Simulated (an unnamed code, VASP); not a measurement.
## Pa in VASP and in the unnamed code

The input INCAR:

```
SYSTEM = Pa
ALGO = Normal ; EDIFF = 1E-6
EDIFFG = -0.005 ; ENCUT = 600
GGA = PE ; IBRION = 2
ISIF = 3 ; ISMEAR = 0
LASPH = .True. ; LCHARG = .False.
LREAL = .False. ; LWAVE = .False.
NELM = 100 ; NSW = 100
PREC = Accurate ; SIGMA = 0.1
```

File KPOINTS:

```
k-points
0
Gamma
  16 16 16
  0 0 0
```

Contents of POSCAR:

```
Pa
1.0
   -1.9673239784      1.9673239784      1.5962774542
    1.9673239784     -1.9673239784      1.5962774542
    1.9673239784      1.9673239784     -1.5962774542
Pa
1
Direct
    0.0000000000      0.0000000000      0.0000000000
```

Input for the unnamed code:

```yaml
crystal:
  lattice:
    - [-1.9673239784, 1.9673239784, 1.5962774542]
    - [1.9673239784, -1.9673239784, 1.5962774542]
    - [1.9673239784, 1.9673239784, -1.5962774542]
  atoms:
    - { symbol: Pa, position: [0.0, 0.0, 0.0] }
basis:
  ecutwfc: 420
kpoints:
  mp_grid: { grid: [16, 16, 16] }
hamiltonian:
  xc: pbe
scf:
  occupations: { method: gaussian, width: 0.1 }
output:
  forces: true
  stress: true
  eigenvalues: true
  write_density: true
  write_potential: true
  elf: true
  volumetric_format: npy
relax:
  adjacent_minimum: "off"
  f_tol: 0.005
  max_steps: 80
  cell: { stress_tol: 0.05 }
```

Alike in both runs: task relaxation of cell and atoms; functional PBE; k mesh 16 × 16 × 16; occupations gaussian, width 0.1 eV; no spin polarisation.

|  | VASP | unnamed code |
| --- | --- | --- |
| version | VASP 6.6.1 | unnamed code |
| potentials or method | VASP PAW PBE potentials, release 64 (Pa) | scalar-relativistic, plane waves, PAW |
| plane-wave cutoff (eV) | 600 | 420 |
| valence electrons in the cell | 13 | 13 |

VASP gave:

- gap on the k mesh at the Fermi level, each at its own relaxed structure (eV): none
- relaxed volume (Å³/atom): 24.80
- relaxed length of the cell vector where the two differ most in proportion (Å): 3.211

Task: Estimate the unnamed code's values.

Result: gap on the k mesh at the Fermi level, each at its own relaxed structure (eV): none; relaxed volume (Å³/atom): 24.71; relaxed length of the cell vector where the two differ most in proportion (Å): 3.208.

A gap of «none» marks a metal or a gap that the smearing closes.

Neither program's run includes spin-orbit coupling.

Cost of the runs:

|  | VASP | unnamed code |
| --- | --- | --- |
| wall time | not given | 6.7 s |
| run on | 1 core | 2 threads |
| processor | Intel Xeon Platinum 8259CL (Skylake/Cascade Lake) | Arm Neoverse V2 |
| launch command | `mpirun -np 1 vasp_std > vasp.out` | `dft run input.yaml --threads 2 --pin off --max-ram 5120MiB --backend cpu --events-out ev --progress --plain --runs-dir out` |

Each time is that of a single run on a shared host, so it is rough. The unnamed code's time covers its whole relaxation, of 2 steps. The unnamed code was a development build.
